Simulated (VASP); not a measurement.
Set up this calculation in VASP 6.6.1, as the native input.

- Task: electric field gradients
- Functional: LDA
- Potentials or basis: VASP PAW LDA potentials, release 64 (Sr_sv, Mg)
- Cutoff: 520 eV
- k mesh: 9 × 9 × 9
- Occupations: fermi-dirac, width 0.05 eV
- Spin: no spin polarisation
- Dipole correction: no
- Further INCAR settings: ALGO = Normal; EDIFF = 1e-08; NBANDS = 13

The structure of SrMg lies in POSCAR:

```
SrMg
1.0
    3.9000000000      0.0195000000      0.0195000000
    0.0195000000      3.9000000000      0.0195000000
    0.0195000000      0.0195000000      3.9000000000
Sr Mg
1 1
Direct
    0.5000000000      0.5000000000      0.5000000000
    0.0000000000      0.0000000000      0.0000000000
```

This cell differs from its parent crystal: equal xy, yz and zx shear strains of +1 %.

The input as run:

INCAR

```
SYSTEM = SrMg
ALGO = Normal
EDIFF = 1E-8
ENCUT = 520
GGA = CA
GGA_COMPAT = .False.
ISIF = 2
ISMEAR = -1
LASPH = .True.
LCHARG = .False.
LEFG = .True.
LREAL = .False.
LWAVE = .False.
NBANDS = 13
NELM = 120
PREC = Accurate
SIGMA = 0.05
```

KPOINTS

```
k-points
0
Gamma
  9 9 9
  0 0 0
```

Potentials or basis: VASP PAW LDA potentials, release 64 (Sr_sv, Mg).

Run with:

```sh
$ cat potpaw_LDA.64/Sr_sv/POTCAR potpaw_LDA.64/Mg/POTCAR > POTCAR
$ mpirun -np 1 vasp_std > vasp.out
```

Results of the run:

```
Pressure                                : 3.3 GPa
Band gap on the k mesh                  : zero (bands 6 and 7 overlap by 1.37 eV)
Largest electric field gradient by atom : Sr -0.4; Mg -0.6 V/Å²
```

Caveat: the cell differs from its parent crystal (equal xy, yz and zx shear strains of +1 %); the cell stands under pressure; without QUAD_EFG the Cq values of the log hold for a quadrupole moment of 1 mb, not for the nuclei.

Wall time 42 s on 1 thread of AMD EPYC 7R13 Processor (Zen 3), with other jobs on the host, peak memory 0.17 GiB.
